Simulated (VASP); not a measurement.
Nb2N, 3 atoms in the cell. The cell holds a slab with vacuum, 3 atoms: a = 3.115 Å, b = 3.115 Å, c = 30.000 Å, α = 90.00°, β = 90.00°, γ = 120.00°. 

- Program: VASP 6.6.1
- Task: single point
- Functional: PBE
- Dispersion: D3(BJ)
- Potentials or basis: VASP PAW PBE potentials, release 64 (Nb_sv, N)
- Cutoff: 520 eV
- k mesh: 15 × 15 × 1
- Occupations: gaussian, width 0.1 eV
- Spin: no spin polarisation
- Dipole correction: yes
- Further INCAR settings: ALGO = Normal; EDIFF = 1e-06; NBANDS = 22; NELMDL = -8

Potentials or basis: VASP PAW PBE potentials, release 64 (Nb_sv, N).

Command:

```bash
$ cat potpaw_PBE.64/Nb_sv/POTCAR potpaw_PBE.64/N/POTCAR > POTCAR
$ mpirun -np 1 vasp_std > vasp.out
```

Hardware: 1 thread of Intel Xeon 8259CL, on a shared host.

How long does it take, and how much memory?

It took 8 min on 1 thread of Intel Xeon 8259CL, with other jobs on the host, peak memory 0.43 GiB. Counts: scf iterations 26, k points 27.
